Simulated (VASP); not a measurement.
# Al14Ag: single point with PBE

Al14Ag, a slab with vacuum:

```
Al Ag
1.0
     4.28592    2.47448    0.00000
    -4.28592    2.47448    0.00000
     0.00000    0.00000   21.33185
Al Ag
14 1
Direct
  0.99979 0.00000 0.27826
  0.33354 0.66688 0.27826
  0.66667 0.33312 0.27826
  0.33336 0.00000 0.38898
  0.66667 0.66669 0.38898
  0.99997 0.33331 0.38898
  0.00000 0.66667 0.50000
  0.33333 0.33333 0.50000
  0.99997 0.00000 0.61102
  0.33336 0.66669 0.61102
  0.66667 0.33331 0.61102
  0.33354 0.00000 0.72174
  0.66667 0.66688 0.72174
  0.99979 0.33312 0.72174
  0.66667 0.00000 0.50000
```

```
Program             : VASP 6.6.1
Task                : single point
Functional          : PBE
Potentials or basis : VASP PAW PBE potentials, release 64 (Al, Ag)
Cutoff              : 400 eV
k mesh              : 9 × 9 × 1
Occupations         : methfessel-paxton, width 0.1 eV
Spin                : no spin polarisation
```

```json
{
 "Largest force": "0.006 eV/Å",
 "Band gap on the k mesh": "zero (an odd number of electrons rules out a gap without spin polarisation)"
}
```

Forces in eV/Å, atoms in the order of the input:
```
Al   0.002  0.001 -0.001
Al   0.000 -0.002 -0.001
Al  -0.002  0.001 -0.001
Al  -0.004 -0.003  0.002
Al   0.004 -0.003  0.002
Al   0.000  0.005  0.002
Al   0.000  0.000  0.000
Al   0.000  0.000  0.000
Al   0.004  0.003 -0.002
Al   0.000 -0.005 -0.002
Al  -0.004  0.003 -0.002
Al  -0.002 -0.001  0.001
Al   0.002 -0.001  0.001
Al   0.000  0.002  0.001
Ag   0.000  0.000  0.000
```

Levels at points of the mesh, in eV from the Fermi level:
| k point | band 24 | band 25 | band 26 | band 27 | band 28 | band 29 |
| --- | --- | --- | --- | --- | --- | --- |
| (0.00, 0.00, 0.00) | -1.14 | -1.04 | -1.04 | -0.93 | -0.82 | -0.82 |

Run time: 4.6 min on 1 thread of Intel Xeon 8481C, on a shared host, peak memory 0.44 GiB.
